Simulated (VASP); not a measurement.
Runs of VASP 6.6.1 on Cr. The structure is that of space group I4/mmm (No. 139), or close to it. The cells are those of the table. 

```csv
cell,further INCAR settings,gap on the mesh (eV),pressure (GPa)
"a = 2.677, b = 2.677, c = 2.983 Å, 2 atoms",ALGO = Fast; EDIFF = 1e-06; NBANDS = 19,none,(a)
"a = 3.019, b = 2.812, c = 2.812 Å, 2 atoms",ALGO = Fast; EDIFF = 1e-06; NBANDS = 19,none,-7.5
"a = 3.019, b = 2.805, c = 2.805 Å, 2 atoms",ALGO = Fast; EDIFF = 1e-06; NBANDS = 19,none,-6.5
"a = 2.677, b = 2.677, c = 2.950 Å, 2 atoms",ALGO = Fast; EDIFF = 1e-07; NBANDS = 19,none,28.8
```

Alike in all rows: task single point; level PBE; potentials or basis VASP PAW PBE potentials, release 64 (Cr_pv); no spin polarisation; k mesh 18 × 18 × 18; cutoff (eV) 520; smearing gaussian 0.1 eV.

Question: Estimate the missing entries.

Answer: (a) 25.2.

Caveats: the run has no spin polarisation.

A gap of «none» marks levels without a gap at the run's occupations.

Time and hardware: 4 timed runs behind this (PBE single point; inputs of 2 atoms) needed 76 s to 2.2 min of wall time each, on one MPI rank of Intel Xeon 6975P-C (Granite Rapids) or Intel Xeon Platinum 8488C (Sapphire Rapids). The hosts were shared with other jobs, which can slow a run.
